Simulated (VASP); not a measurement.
# CdTe (F-43m) in VASP: single point with LDA

Aim: the single point of CdTe with LDA.

All numbers are computed with VASP 6.6.1; they aren't measurements. Logs are shortened: lines on timing, memory, paths and dates and some standing lists are left out, and cuts for length are marked.

## (1) The cell of the first run

Symmetry: F-43m, No. 216, cubic system. Conventional cell: a = 6.345 Å, b = 6.345 Å, c = 6.345 Å, α = 90.00°, β = 90.00°, γ = 90.00°. Cd (site symmetry -43m) has 4 Te at 2.75 Å within 3.6 Å. Within 3.6 Å of Te (site symmetry -43m) lie 4 Cd at 2.75 Å.

## (2) Single point, LDA

File INCAR:

```
ALGO = Normal
EDIFF = 1E-6
ENCUT = 500
GGA_COMPAT = False
ISIF = 2
ISMEAR = 0
LASPH = True
LCHARG = True
LELF = True
LREAL = False
LVHAR = True
LWAVE = False
NBANDS = 16
NELM = 120
PREC = Accurate
SIGMA = 0.01
```

File KPOINTS:

```
k-points
0
Gamma
  6 6 6
```

File POSCAR:

```
CdTe
1.0
    0.0000000000      3.1725648971      3.1725648971
    3.1725648971      0.0000000000      3.1725648971
    3.1725648971      3.1725648971      0.0000000000
Cd Te
1 1
Direct
    0.0000000000      0.0000000000      0.0000000000
    0.2500000000      0.2500000000      0.2500000000
```

Potentials or basis: VASP PAW LDA potentials, release 64 (Cd, Te).

Launch:

```bash
$ cat potpaw_LDA.64/Cd/POTCAR potpaw_LDA.64/Te/POTCAR > POTCAR
$ mpirun -np 1 vasp_std > vasp.out
```

OUTCAR:

```text
EDIFF = 1E-6
   ENCUT = 500
   ISIF = 2
   ISMEAR = 0
   LASPH = True
   LREAL = False
   NELM = 120
   PREC = Accurate

 ion  position               nearest neighbor table
   1  0.000  0.000  0.000-   2 2.75   2 2.75   2 2.75   2 2.75
   2  0.250  0.250  0.250-   1 2.75   1 2.75   1 2.75   1 2.75

  LATTYP: Found a face centered cubic cell.
 ALAT       =     6.3451297942

  Lattice vectors:

 A1 = (   0.0000000000,   3.1725648971,   3.1725648971)
 A2 = (   3.1725648971,   0.0000000000,   3.1725648971)
 A3 = (   3.1725648971,   3.1725648971,   0.0000000000)

Analysis of symmetry for initial positions (statically):
=====================================================================
 Subroutine PRICEL returns:
 Original cell was already a primitive cell.

 Routine SETGRP: Setting up the symmetry group for a
 face centered cubic supercell.

 Subroutine GETGRP returns: Found 24 space group operations
 (whereof 24 operations were pure point group operations)
 out of a pool of 48 trial point group operations.

The static configuration has the point symmetry T_d .

Analysis of symmetry for dynamics (positions and initial velocities):
=====================================================================
 Subroutine PRICEL returns:
 Original cell was already a primitive cell.

 Routine SETGRP: Setting up the symmetry group for a
 face centered cubic supercell.

 Subroutine GETGRP returns: Found 24 space group operations
 (whereof 24 operations were pure point group operations)
 out of a pool of 48 trial point group operations.

The dynamic configuration has the point symmetry T_d .

 Subroutine INISYM returns: Found 24 space group operations
 (whereof 24 operations are pure point group operations),
 and found     1 'primitive' translations

----------------------------------------------------------------------------------------

                                     Primitive cell

  volume of cell :      63.8648

  direct lattice vectors                    reciprocal lattice vectors
     0.000000000  3.172564897  3.172564897    -0.157601189  0.157601189  0.157601189
     3.172564897  0.000000000  3.172564897     0.157601189 -0.157601189  0.157601189
     3.172564897  3.172564897  0.000000000     0.157601189  0.157601189 -0.157601189

  length of vectors
     4.486684305  4.486684305  4.486684305     0.272973267  0.272973267  0.272973267

  position of ions in fractional coordinates (direct lattice)
     0.000000000  0.000000000  0.000000000
     0.250000000  0.250000000  0.250000000

  ion indices of the primitive-cell ions
   primitive index   ion index
                 1           1
                 2           2

----------------------------------------------------------------------------------------

 KPOINTS: k-points

Automatic generation of k-mesh.
 Grid dimensions read from file:
 generate k-points for:    6    6    6

 Generating k-lattice:

  Cartesian coordinates                     Fractional coordinates (reciprocal lattice)
    -0.026266865  0.026266865  0.026266865     0.166666667  0.000000000  0.000000000
     0.026266865 -0.026266865  0.026266865     0.000000000  0.166666667  0.000000000
     0.026266865  0.026266865 -0.026266865     0.000000000  0.000000000  0.166666667

  Length of vectors
     0.045495544  0.045495544  0.045495544

  Shift w.r.t. Gamma in fractional coordinates (k-lattice)
     0.000000000  0.000000000  0.000000000

 Subroutine IBZKPT returns following result:
 ===========================================

 Found     16 irreducible k-points:

 Following reciprocal coordinates:
            Coordinates               Weight
  0.000000  0.000000  0.000000      1.000000
  0.166667  0.000000  0.000000      8.000000
  0.333333  0.000000  0.000000      8.000000
  0.500000  0.000000  0.000000      4.000000
  0.166667  0.166667  0.000000      6.000000
  0.333333  0.166667  0.000000     24.000000
[... 8 lines left out ...]
 -0.333333  0.333333  0.166667     24.000000
 -0.333333  0.500000  0.166667     12.000000
   k-points           NKPTS =     16   k-points in BZ     NKDIM =     16   number of bands    NBANDS=     16
   number of dos      NEDOS =    301   number of ions     NIONS =      2
   total plane-waves  NPLWV =  46656
   dimension x,y,z NGX =    36 NGY =   36 NGZ =   36
   dimension x,y,z NGXF=    72 NGYF=   72 NGZF=   72
   ions per type =               1   1
   NGX,Y,Z   is equivalent  to a cutoff of  13.34, 13.34, 13.34 a.u.
   NGXF,Y,Z  is equivalent  to a cutoff of  26.68, 26.68, 26.68 a.u.
 SYSTEM =  unknown system
   PREC   = accura    normal or accurate (medium, high low for compatibility)
   ISTART =      0    job   : 0-new  1-cont  2-samecut
   ICHARG =      2    charge: 1-file 2-atom 10-const
   ISPIN  =      1    spin polarized calculation?
   LNONCOLLINEAR =      F non collinear calculations
   LSORBIT =      F    spin-orbit coupling
   LASPH  =      T    aspherical Exc in radial PAW
   ENCUT  =  500.0 eV  36.75 Ry    6.06 a.u.   8.18  8.18  8.18*2*pi/ulx,y,z
   NELM   =    120;   NELMIN=  2; NELMDL= -5     # of ELM steps
   EDIFF  = 0.1E-05   stopping-criterion for ELM
   LREAL  =      F    real-space projection
   EDIFFG = 0.1E-04   stopping-criterion for IOM
   NSW    =      0    number of steps for IOM
   IBRION =     -1    ionic relax: 0-MD 1-quasi-New 2-CG
   NFREE  =      0    steps in history (QN), initial steepest desc. (CG)
   ISIF   =      2    stress and relaxation
   ISYM   =      2    0-nonsym 1-usesym 2-fastsym
   POTIM  = 0.5000    time-step for ionic-motion
   TEBEG  =    0.0;   TEEND  =   0.0 temperature during run
   PSTRESS=    0.0 pullay stress
   NELECT =      18.0000    total number of electrons
   NUPDOWN=      -1.0000    fix difference up-down
   EMIN   =  10.00;   EMAX   =-10.00  energy-range for DOS
   EFERMI =   0.00;   METHOD = LEGACY
   ISMEAR =     0;   SIGMA  =   0.01  broadening in eV -4-tet -1-fermi 0-gaus
   EFERMI_NEDOS =   21; number of points for ismear=-14 and -15
   IALGO  =     38    algorithm
   IMIX   =      4    mixing-type and parameters
     AMIX     =   0.40;   BMIX     =  1.00
     AMIX_MAG =   1.60;   BMIX_MAG =  1.00
  volume/ion in A,a.u.               =      31.93       215.49
  Fermi-wavevector in a.u.,A,eV,Ry     =   1.073359  2.028355 15.675277  1.152100
  Thomas-Fermi vector in A             =   2.209156
   LORBIT       =      0    0 simple, 1 ext, 2 COOP (PROOUT), +10 PAW based schemes
   GGA     = CA    functional components
   LHFCALC =     F    Hartree Fock is set to
   AEXX    =    0.0000 exact exchange contribution
   IVDW    =     0    specifies the selected vdW correction
   LEPSILON=     F    determine dielectric tensor
   LRPA    =     F    only Hartree local field effects (RPA)
 non-spin polarized calculation
 Gauss-broadening in eV      SIGMA  =   0.01
  energy-cutoff  :      500.00
  volume of cell :       63.86
 maximum number of plane-waves:      1640
 NGX is ok and might be reduce to    36

 number of electron      18.0000003 magnetization

 Free energy of the ion-electron system (eV)
  ---------------------------------------------------
  ext. energy  EPLUGINS =         0.00000000
  ---------------------------------------------------
  free energy    TOTEN  =        -6.03163158 eV

  energy without entropy =       -6.03163158  energy(sigma->0) =       -6.03163158

 E-fermi :   2.8396     XC(G=0):  -9.2218

 val. band max:        2.7700823249   @ k =   0.0000   0.0000   0.0000
 cond. band min:       3.5161139804   @ k =   0.0000   0.0000   0.0000
 fundamental gap:      0.7460316555
 Fermi energy:         2.8395900564

 k-point     1 :       0.0000    0.0000    0.0000
  band No.  band energies     occupation
      1      -8.8558      2.00000
      2      -5.7704      2.00000
      3      -5.7704      2.00000
      4      -5.7704      2.00000
      5      -5.4564      2.00000
      6      -5.4564      2.00000
[... 8 lines left out ...]
     15      12.2135      0.00000
     16      12.2135      0.00000

 k-point     2 :       0.1667    0.0000    0.0000
  band No.  band energies     occupation
      1      -8.7390      2.00000
      2      -5.7479      2.00000
      3      -5.7479      2.00000
      4      -5.6835      2.00000
      5      -5.4582      2.00000
      6      -5.4582      2.00000
[... 8 lines left out ...]
     15      11.2000      0.00000
     16      11.2000      0.00000

 k-point     3 :       0.3333    0.0000    0.0000
  band No.  band energies     occupation
      1      -8.5040      2.00000
      2      -5.7093      2.00000
      3      -5.7093      2.00000
      4      -5.4537      2.00000
      5      -5.4537      2.00000
      6      -5.3681      2.00000
[... 8 lines left out ...]
     15      11.6441      0.00000
     16      11.6441      0.00000

 k-point     4 :       0.5000    0.0000    0.0000
  band No.  band energies     occupation
      1      -8.3885      2.00000
      2      -5.6945      2.00000
      3      -5.6945      2.00000
      4      -5.4461      2.00000
      5      -5.4461      2.00000
      6      -5.0566      2.00000
[... 8 lines left out ...]
     15      13.1329      0.00000
     16      13.1329      0.00000
[... 172 lines left out ...]
 k-point    14 :       0.5000    0.3333    0.1667
  band No.  band energies     occupation
      1      -8.3554      2.00000
      2      -5.6553      2.00000
      3      -5.6478      2.00000
      4      -5.5118      2.00000
      5      -5.4423      2.00000
      6      -5.1124      2.00000
[... 8 lines left out ...]
     15      13.1286      0.00000
     16      14.3306      0.00000

 k-point    15 :      -0.3333    0.3333    0.1667
  band No.  band energies     occupation
      1      -8.2831      2.00000
      2      -5.6476      2.00000
      3      -5.6291      2.00000
      4      -5.4883      2.00000
      5      -5.4549      2.00000
      6      -4.8753      2.00000
[... 8 lines left out ...]
     15      13.3169      0.00000
     16      14.1179      0.00000

 k-point    16 :      -0.3333    0.5000    0.1667
  band No.  band energies     occupation
      1      -8.2479      2.00000
      2      -5.6173      2.00000
      3      -5.6093      2.00000
      4      -5.5168      2.00000
      5      -5.4428      2.00000
      6      -4.8165      2.00000
[... 8 lines left out ...]
     15      13.9913      0.00000
     16      14.2281      0.00000

------------------------ aborting loop because EDIFF is reached ----------------------------------------

  FORCE on cell =-STRESS in cart. coord.  units (eV):
  Direction    XX          YY          ZZ          XY          YZ          ZX
  --------------------------------------------------------------------------------------
  -------------------------------------------------------------------------------------
  Total        0.7218643      0.7218643      0.7218643      0.0000000     -0.0000000     -0.0000000
  in kB       18.1094225     18.1094225     18.1094225      0.0000000     -0.0000000     -0.0000000
  external PRESSURE =      18.1094225 kB  Pullay stress =       0.0000000 kB

 VOLUME and BASIS-vectors are now :
 -----------------------------------------------------------------------------
  energy-cutoff  :      500.00
  volume of cell :       63.86
      direct lattice vectors                 reciprocal lattice vectors
     0.000000000  3.172564897  3.172564897    -0.157601189  0.157601189  0.157601189
     3.172564897  0.000000000  3.172564897     0.157601189 -0.157601189  0.157601189
     3.172564897  3.172564897  0.000000000     0.157601189  0.157601189 -0.157601189

 POSITION                                       TOTAL-FORCE (eV/Angst)
 -----------------------------------------------------------------------------------
      0.00000      0.00000      0.00000         0.000000     -0.000000     -0.000000
      1.58628      1.58628      1.58628        -0.000000      0.000000      0.000000
 -----------------------------------------------------------------------------------
    total drift:                                0.000000      0.000000      0.000000

  FREE ENERGIE OF THE ION-ELECTRON SYSTEM (eV)
  ---------------------------------------------------
  free  energy   TOTEN  =        -6.0316315796 eV

  energy  without entropy=       -6.0316315796  energy(sigma->0) =       -6.03163158
```

It took 28 s on 1 thread of Intel Xeon (Emerald Rapids), shared host; peak memory 0.17 GiB.

What came out:

```
Free energy            : -6.0316 eV
Pressure               : 1.8 GPa
Band gap on the k mesh : 0.75 eV
```

Caveat: semilocal functionals underestimate gaps, and a narrow one can read as zero; spin-orbit coupling is left out, which moves the levels of the heavy elements.
